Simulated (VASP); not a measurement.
# Cl (Cmce) in VASP: further runs

Cl is run at these levels: PBE; tasks: single point.

All numbers are computed with VASP 6.6.1; they aren't measurements. Logs are shortened: lines on timing, memory, paths and dates and some standing lists are left out, and cuts for length are marked.

**1. The cell of the first run**

The structure is orthorhombic, space group Cmce (No. 64). Conventional cell: a = 8.182 Å, b = 4.462 Å, c = 8.662 Å, α = 90.00°, β = 90.00°, γ = 90.00°. Cl (site symmetry m) has 1 Cl at 2.10 Å within 2.8 Å.

**2. Single point, PBE (39.53 Å³/atom)**

File INCAR:

```
ALGO     = Normal         # electronic algorithm
EDIFF    = 1E-7           # SCF threshold, eV
ENCUT    = 520            # plane-wave cutoff, eV
GGA      = PE             # functional
ISIF     = 2              # what is computed and relaxed
ISMEAR   = -1             # smearing method
LASPH    = T              # aspherical terms in the spheres
LCHARG   = T              # write CHGCAR
LELF     = T              # ELF
LREAL    = F              # projectors in reciprocal space
LVHAR    = T            
LWAVE    = F              # write WAVECAR
NBANDS   = 22             # bands
NELM     = 80             # most SCF steps
PREC     = Accurate       # precision mode
SIGMA    = 0.05           # smearing width, eV
```

File KPOINTS:

```
k-points
0
Gamma
  7 7 4
```

File POSCAR:

```
Cl
1.0
    4.0910641882     -2.2308388184      0.0000000000
    4.0910641882      2.2308388184      0.0000000000
    0.0000000000      0.0000000000      8.6620234388
Cl
4
Direct
    0.8863233309      0.1136766691      0.1064141082
    0.6136766691      0.3863233309      0.6064141082
    0.1136766691      0.8863233309      0.8935858918
    0.3863233309      0.6136766691      0.3935858918
```

Potentials or basis: VASP PAW PBE potentials, release 64 (Cl).

Command:

```
$ cat potpaw_PBE.64/Cl/POTCAR > POTCAR
$ mpirun -np 1 vasp_std > vasp.out
```

OUTCAR:

```text
EDIFF = 1E-7
   ENCUT = 520
   GGA = PE
   ISIF = 2
   ISMEAR = -1
   LASPH = T
   LREAL = F
   NELM = 80
   PREC = Accurate

 ion  position               nearest neighbor table
   1  0.886  0.114  0.106-   3 2.10
   2  0.614  0.386  0.606-   4 2.10
   3  0.114  0.886  0.894-   1 2.10
   4  0.386  0.614  0.394-   2 2.10

  LATTYP: Found a base centered orthorhombic cell.
 ALAT       =     4.4616776368
 B/A-ratio  =     1.8338681192
 C/A-ratio  =     1.9414274504

  Lattice vectors:

 A1 = (  -4.0910641882,  -2.2308388184,   0.0000000000)
 A2 = (   4.0910641882,  -2.2308388184,   0.0000000000)
 A3 = (   0.0000000000,   0.0000000000,   8.6620234388)

Analysis of symmetry for initial positions (statically):
=====================================================================
 Subroutine PRICEL returns:
 Original cell was already a primitive cell.

 Routine SETGRP: Setting up the symmetry group for a
 base centered orthorhombic supercell.

 Subroutine GETGRP returns: Found  8 space group operations
 (whereof  4 operations were pure point group operations)
 out of a pool of  8 trial point group operations.

The static configuration has the point symmetry C_2h.
 The point group associated with its full space group is D_2h.

Analysis of symmetry for dynamics (positions and initial velocities):
=====================================================================
 Subroutine PRICEL returns:
 Original cell was already a primitive cell.

 Routine SETGRP: Setting up the symmetry group for a
 base centered orthorhombic supercell.

 Subroutine GETGRP returns: Found  8 space group operations
 (whereof  4 operations were pure point group operations)
 out of a pool of  8 trial point group operations.

The dynamic configuration has the point symmetry C_2h.
 The point group associated with its full space group is D_2h.

 Subroutine INISYM returns: Found  8 space group operations
 (whereof  4 operations are pure point group operations),
 and found     1 'primitive' translations

----------------------------------------------------------------------------------------

                                     Primitive cell
[... 88 lines left out ...]
   ICHARG =      2    charge: 1-file 2-atom 10-const
   ISPIN  =      1    spin polarized calculation?
   LNONCOLLINEAR =      F non collinear calculations
   LSORBIT =      F    spin-orbit coupling
   LASPH  =      T    aspherical Exc in radial PAW
   ENCUT  =  520.0 eV  38.22 Ry    6.18 a.u.   8.66  8.66 16.11*2*pi/ulx,y,z
   NELM   =     80;   NELMIN=  2; NELMDL= -5     # of ELM steps
   EDIFF  = 0.1E-06   stopping-criterion for ELM
   LREAL  =      F    real-space projection
   EDIFFG = 0.1E-05   stopping-criterion for IOM
   NSW    =      0    number of steps for IOM
   IBRION =     -1    ionic relax: 0-MD 1-quasi-New 2-CG
   NFREE  =      0    steps in history (QN), initial steepest desc. (CG)
   ISIF   =      2    stress and relaxation
   ISYM   =      2    0-nonsym 1-usesym 2-fastsym
   POTIM  = 0.5000    time-step for ionic-motion
   TEBEG  =    0.0;   TEEND  =   0.0 temperature during run
   PSTRESS=    0.0 pullay stress
   NELECT =      28.0000    total number of electrons
   NUPDOWN=      -1.0000    fix difference up-down
   EMIN   =  10.00;   EMAX   =-10.00  energy-range for DOS
   EFERMI =   0.00;   METHOD = LEGACY
   ISMEAR =    -1;   SIGMA  =   0.05  broadening in eV -4-tet -1-fermi 0-gaus
   EFERMI_NEDOS =   21; number of points for ismear=-14 and -15
   IALGO  =     38    algorithm
   IMIX   =      4    mixing-type and parameters
     AMIX     =   0.40;   BMIX     =  1.00
     AMIX_MAG =   1.60;   BMIX_MAG =  1.00
  volume/ion in A,a.u.               =      39.53       266.74
  Fermi-wavevector in a.u.,A,eV,Ry     =   0.919340  1.737301 11.499458  0.845186
  Thomas-Fermi vector in A             =   2.044523
   LORBIT       =      0    0 simple, 1 ext, 2 COOP (PROOUT), +10 PAW based schemes
   GGA     = PE    functional components
   LHFCALC =     F    Hartree Fock is set to
   AEXX    =    0.0000 exact exchange contribution
   IVDW    =     0    specifies the selected vdW correction
   LEPSILON=     F    determine dielectric tensor
   LRPA    =     F    only Hartree local field effects (RPA)
 non-spin polarized calculation
  energy-cutoff  :      520.00
  volume of cell :      158.11
 maximum number of plane-waves:      4294
   NGX = 17   NGY = 17   NGZ = 33

 number of electron      27.9999997 magnetization

 Free energy of the ion-electron system (eV)
  ---------------------------------------------------
  ext. energy  EPLUGINS =         0.00000000
  ---------------------------------------------------
  free energy    TOTEN  =        -7.26141093 eV

  energy without entropy =       -7.26141093  energy(sigma->0) =       -7.26141093

 E-fermi :  -1.5808     XC(G=0):  -6.4303

 val. band max:       -2.5912873470   @ k =   0.0000   0.0000   0.0000
 cond. band min:      -0.6209325293   @ k =   0.0000   0.0000   0.0000
 fundamental gap:      1.9703548178
 Fermi energy:        -1.5808270794

 k-point     1 :       0.0000    0.0000    0.0000
  band No.  band energies     occupation
      1     -18.3649      2.00000
      2     -18.1788      2.00000
      3     -15.1579      2.00000
      4     -14.7089      2.00000
      5      -7.4318      2.00000
      6      -6.6818      2.00000
[... 589 lines left out ...]
     21       7.6460      0.00000
     22       7.9350      0.00000

 [... further k-points ...]

------------------------ aborting loop because EDIFF is reached ----------------------------------------

  FORCE on cell =-STRESS in cart. coord.  units (eV):
  Direction    XX          YY          ZZ          XY          YZ          ZX
  --------------------------------------------------------------------------------------
  -------------------------------------------------------------------------------------
  Total       -0.0842366     -1.6160860     -4.6247935      0.0000000     -0.0000000      0.0000000
  in kB       -0.8536063    -16.3765046    -46.8650512      0.0000000     -0.0000000      0.0000000
  external PRESSURE =     -21.3650540 kB  Pullay stress =       0.0000000 kB

 VOLUME and BASIS-vectors are now :
 -----------------------------------------------------------------------------
  energy-cutoff  :      520.00
  volume of cell :      158.11
      direct lattice vectors                 reciprocal lattice vectors
     4.091064188 -2.230838818  0.000000000     0.122217589 -0.224130939  0.000000000
     4.091064188  2.230838818  0.000000000     0.122217589  0.224130939  0.000000000
     0.000000000  0.000000000  8.662023439     0.000000000  0.000000000  0.115446467

 POSITION                                       TOTAL-FORCE (eV/Angst)
 -----------------------------------------------------------------------------------
      4.09106     -1.72365      0.92176         0.000000     -0.609756     -1.048957
      4.09106     -0.50719      5.25277         0.000000      0.609756     -1.048957
      4.09106      1.72365      7.74026         0.000000      0.609756      1.048957
      4.09106      0.50719      3.40925         0.000000     -0.609756      1.048957
 -----------------------------------------------------------------------------------
    total drift:                               -0.000000      0.000000      0.000000

  FREE ENERGIE OF THE ION-ELECTRON SYSTEM (eV)
  ---------------------------------------------------
  free  energy   TOTEN  =        -7.2614109273 eV

  energy  without entropy=       -7.2614109262  energy(sigma->0) =       -7.26141093
```

stdout:

```text
POSCAR found type information on POSCAR Cl
 POSCAR found :  1 types and       4 ions
 scaLAPACK will be used
 LDA part: xc-table for (Slater+PW92), standard interpolation
 POSCAR, INCAR and KPOINTS ok, starting setup
 FFT: planning ... GRIDC
 FFT: planning ... GRID_SOFT
 FFT: planning ... GRID
 WAVECAR not read
 entering main loop
```

Run time: 3.4 min. Hardware: 1 thread of Intel Xeon (Emerald Rapids), shared host; peak memory 0.32 GiB.

Results:

```yaml
Free_energy: -7.2614 eV
Pressure: -2.1 GPa
Largest_force: 1.213 eV/Å
Band_gap_on_the_k_mesh: 1.97 eV
```

Forces in eV/Å, atoms in the order of the input:
```
Cl   0.000 -0.610 -1.049
Cl   0.000  0.610 -1.049
Cl   0.000  0.610  1.049
Cl   0.000 -0.610  1.049
```

Levels at points of the mesh, in eV from the valence-band top:
| k point | band 12 | band 13 | band 14 | band 15 | band 16 | band 17 |
| --- | --- | --- | --- | --- | --- | --- |
| (0.00, 0.00, 0.00) | -0.28 | -0.17 | 0.00 | 1.97 | 2.64 | 6.28 |
| (0.00, 0.00, 0.50) | -0.48 | -0.13 | -0.13 | 2.28 | 2.28 | 6.81 |

Caveat: this functional lacks dispersion, which holds the molecules together, so the pressure and a relaxed volume are unreliable; forces of over 1 eV/Å act on the atoms, so gaps and moduli don't describe the material at rest. A k mesh can miss the band edges.

**3. Single point, PBE**

This run uses another cell than the first one, of 35.29 Å³/atom.

File INCAR:

```
  PREC = Accurate
  ENCUT = 520
  EDIFF = 1E-6
  ISMEAR = -1
  SIGMA = 0.05
  LREAL = F
  LASPH = T
  NELM = 80
  ALGO = Normal
  ISIF = 2
  LWAVE = F
  LCHARG = F
  GGA = PE
  NBANDS = 22
```

File KPOINTS:

```
regular mesh
0
Gamma
  8 8 4
```

File POSCAR:

```
Cl
1.0
    3.9394018635     -2.1481380379      0.0000000000
    3.9394018635      2.1481380379      0.0000000000
    0.0000000000      0.0000000000      8.3409083081
Cl
4
Direct
    0.8863233309      0.1136766691      0.1064141082
    0.6136766691      0.3863233309      0.6064141082
    0.1136766691      0.8863233309      0.8935858918
    0.3863233309      0.6136766691      0.3935858918
```

Potentials or basis: VASP PAW PBE potentials, release 64 (Cl).

Command:

```
$ cat potpaw_PBE.64/Cl/POTCAR > POTCAR
$ mpirun -np 1 vasp_std > vasp.out
```

OUTCAR:

```text
PREC = Accurate
   ENCUT = 520
   EDIFF = 1E-6
   ISMEAR = -1
   LREAL = F
   LASPH = T
   NELM = 80
   ISIF = 2
   GGA = PE

 ion  position               nearest neighbor table
   1  0.886  0.114  0.106-   3 2.03
   2  0.614  0.386  0.606-   4 2.03
   3  0.114  0.886  0.894-   1 2.03
   4  0.386  0.614  0.394-   2 2.03

  LATTYP: Found a base centered orthorhombic cell.
 ALAT       =     4.2962760758
 B/A-ratio  =     1.8338681193
 C/A-ratio  =     1.9414274504

  Lattice vectors:

 A1 = (  -3.9394018635,  -2.1481380379,   0.0000000000)
 A2 = (   3.9394018635,  -2.1481380379,   0.0000000000)
 A3 = (   0.0000000000,   0.0000000000,   8.3409083081)

Analysis of symmetry for initial positions (statically):
=====================================================================
 Subroutine PRICEL returns:
 Original cell was already a primitive cell.

 Routine SETGRP: Setting up the symmetry group for a
 base centered orthorhombic supercell.

 Subroutine GETGRP returns: Found  8 space group operations
 (whereof  4 operations were pure point group operations)
 out of a pool of  8 trial point group operations.

The static configuration has the point symmetry C_2h.
 The point group associated with its full space group is D_2h.

Analysis of symmetry for dynamics (positions and initial velocities):
=====================================================================
 Subroutine PRICEL returns:
 Original cell was already a primitive cell.

 Routine SETGRP: Setting up the symmetry group for a
 base centered orthorhombic supercell.

 Subroutine GETGRP returns: Found  8 space group operations
 (whereof  4 operations were pure point group operations)
 out of a pool of  8 trial point group operations.

The dynamic configuration has the point symmetry C_2h.
 The point group associated with its full space group is D_2h.
[... 119 lines left out ...]
   EFERMI_NEDOS =   21; number of points for ismear=-14 and -15
   IALGO  =     38    algorithm
   IMIX   =      4    mixing-type and parameters
     AMIX     =   0.40;   BMIX     =  1.00
     AMIX_MAG =   1.60;   BMIX_MAG =  1.00
  volume/ion in A,a.u.               =      35.29       238.16
  Fermi-wavevector in a.u.,A,eV,Ry     =   0.954734  1.804185 12.401933  0.911516
  Thomas-Fermi vector in A             =   2.083507
   LORBIT       =      0    0 simple, 1 ext, 2 COOP (PROOUT), +10 PAW based schemes
   GGA     = PE    functional components
   LHFCALC =     F    Hartree Fock is set to
   AEXX    =    0.0000 exact exchange contribution
   IVDW    =     0    specifies the selected vdW correction
   LEPSILON=     F    determine dielectric tensor
   LRPA    =     F    only Hartree local field effects (RPA)
 non-spin polarized calculation
  energy-cutoff  :      520.00
  volume of cell :      141.17
 maximum number of plane-waves:      3837
 NGX is ok and might be reduce to    36

 number of electron      27.9999999 magnetization

 Free energy of the ion-electron system (eV)
  ---------------------------------------------------
  ext. energy  EPLUGINS =         0.00000000
  ---------------------------------------------------
  free energy    TOTEN  =        -7.39585222 eV

  energy without entropy =       -7.39585221  energy(sigma->0) =       -7.39585221

 E-fermi :  -0.6988     XC(G=0):  -6.8391

 val. band max:       -1.8006383834   @ k =   0.0000   0.0000   0.0000
 cond. band min:       0.5420185444   @ k =   0.0000   0.0000   0.0000
 fundamental gap:      2.3426569278
 Fermi energy:        -0.6987531568

 k-point     1 :       0.0000    0.0000    0.0000
  band No.  band energies     occupation
      1     -18.2613      2.00000
      2     -18.0341      2.00000
      3     -14.4796      2.00000
      4     -13.8531      2.00000
      5      -7.1561      2.00000
      6      -6.1712      2.00000
[... 589 lines left out ...]
     21       8.3153      0.00000
     22       8.6273      0.00000

 [... further k-points ...]

------------------------ aborting loop because EDIFF is reached ----------------------------------------

  FORCE on cell =-STRESS in cart. coord.  units (eV):
  Direction    XX          YY          ZZ          XY          YZ          ZX
  --------------------------------------------------------------------------------------
  -------------------------------------------------------------------------------------
  Total       -0.0347949     -0.1846632     -0.5745623      0.0000000     -0.0000000      0.0000000
  in kB       -0.3949029     -2.0958253     -6.5209650      0.0000000     -0.0000000      0.0000000
  external PRESSURE =      -3.0038977 kB  Pullay stress =       0.0000000 kB

 VOLUME and BASIS-vectors are now :
 -----------------------------------------------------------------------------
  energy-cutoff  :      520.00
  volume of cell :      141.17
      direct lattice vectors                 reciprocal lattice vectors
     3.939401864 -2.148138038  0.000000000     0.126922822 -0.232759716  0.000000000
     3.939401864  2.148138038  0.000000000     0.126922822  0.232759716  0.000000000
     0.000000000  0.000000000  8.340908308     0.000000000  0.000000000  0.119891019

 POSITION                                       TOTAL-FORCE (eV/Angst)
 -----------------------------------------------------------------------------------
      3.93940     -1.65975      0.88759         0.000000     -0.086907     -0.160635
      3.93940     -0.48839      5.05804         0.000000      0.086907     -0.160635
      3.93940      1.65975      7.45332         0.000000      0.086907      0.160635
      3.93940      0.48839      3.28286         0.000000     -0.086907      0.160635
 -----------------------------------------------------------------------------------
    total drift:                               -0.000000     -0.000000      0.000000

  FREE ENERGIE OF THE ION-ELECTRON SYSTEM (eV)
  ---------------------------------------------------
  free  energy   TOTEN  =        -7.3958522150 eV

  energy  without entropy=       -7.3958522150  energy(sigma->0) =       -7.39585221
```

It took 3.7 min on 1 thread of Intel Xeon (Emerald Rapids), shared host; peak memory 0.34 GiB.

What came out:

* Free energy: -7.3959 eV
* Pressure: -0.3 GPa
* Largest force: 0.183 eV/Å
* Band gap on the k mesh: 2.34 eV

Forces in eV/Å, atoms in the order of the input:
```
Cl   0.000 -0.087 -0.161
Cl   0.000  0.087 -0.161
Cl   0.000  0.087  0.161
Cl   0.000 -0.087  0.161
```

Caveat: this functional lacks dispersion, which holds the molecules together, so the pressure and a relaxed volume are unreliable.
